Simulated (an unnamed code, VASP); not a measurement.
# Te2Mo: VASP beside the unnamed code

Contents of INCAR:

```
  ALGO = Normal
  DIPOL = 0.5 0.5 0.375
  EDIFF = 1E-6
  ENCUT = 400
  GGA = PS
  GGA_COMPAT = F
  IDIPOL = 3
  ISIF = 2
  ISMEAR = 0
  IVDW = 13
  LASPH = T
  LCHARG = F
  LDIPOL = T
  LREAL = F
  LWAVE = F
  NBANDS = 20
  NELM = 120
  NELMDL = -8
  PREC = Accurate
  SIGMA = 0.04
```

File KPOINTS:

```
k-points
0
Gamma
  12 12 1
```

POSCAR

```
Te2Mo
1.0
    3.4345209457      0.0000000000      0.0000000000
   -1.7172604729      2.9743823888      0.0000000000
    0.0000000000      0.0000000000     25.1600000000
Te Mo
2 1
Direct
    0.6666666667      0.3333333333      0.3026242697
    0.6666666667      0.3333333333      0.4473790453
    0.3333333333      0.6666666667      0.3749577585
```

Input for the unnamed code:

```yaml
crystal:
  lattice:
    - [3.4345209457, 0.0, 0.0]
    - [-1.7172604729, 2.9743823888, 0.0]
    - [0.0, 0.0, 25.16]
  atoms:
    - { symbol: Te, position: [0.6666666667, 0.3333333333, 0.3026242697] }
    - { symbol: Mo, position: [0.3333333333, 0.6666666667, 0.3749577585] }
    - { symbol: Te, position: [0.6666666667, 0.3333333333, 0.4473790453] }
basis:
  ecutwfc: 420
kpoints:
  mp_grid: { grid: [12, 12, 1] }
hamiltonian:
  xc: pbesol
  dispersion: d4
  pseudopotentials: { kind: paw, paw: { folder: soft_1 } }
scf:
  occupations: { method: gaussian, width: 0.04 }
  n_extra_bands: 7
  max_iter: 160
output:
  forces: true
  eigenvalues: true
  write_density: true
  write_potential: true
  elf: true
  volumetric_format: npy
efield:
  axis: 3
  dipole_correction: true
```

Alike in both runs: task single point; functional PBEsol; dispersion D4; k mesh 12 × 12 × 1; occupations gaussian, width 0.04 eV; no spin polarisation.

```csv
,VASP,unnamed code
version,VASP 6.6.1,unnamed code
potentials or method,"VASP PAW PBE potentials, release 64 (Te, Mo_sv), cutoff 400 eV","scalar-relativistic, plane waves, PAW"
valence electrons in the cell,26,46
```

The unnamed code gave:

```
gap on the k mesh at the Fermi level (eV) : 1.25
least direct gap on the mesh (eV)         : 1.35
rms of the force components (eV/Å)        : 0.011
```

Problem. Estimate VASP's values.

Solution. gap on the k mesh at the Fermi level (eV): 1.26; least direct gap on the mesh (eV): 1.35; rms of the force components (eV/Å): 0.019.

VASP's potentials were made for PBE, not for PBEsol, and the unnamed code warns of the same on its side. VASP's potentials hold 26 valence electrons a cell and the unnamed code's 46, so a difference there can come from the potentials and not from the codes. The unnamed code's warnings: xc potential rough in thin density.

Neither program's run includes spin-orbit coupling.

Run times:

|  | VASP | unnamed code |
| --- | --- | --- |
| wall time | not given | 9.8 s |
| run on | 1 core | 2 threads |
| processor | Intel Xeon 6975P-C | Arm Neoverse V2 |
| launch command | `mpirun -np 1 vasp_std > vasp.out` | `dft run input.yaml --threads 2 --pin off --max-ram 5120MiB --backend cpu --events-out ev --progress --plain --runs-dir out` |

Each run was timed once on a shared host, so it is rough. A time includes anything else that the run computed. The unnamed code was a development build.
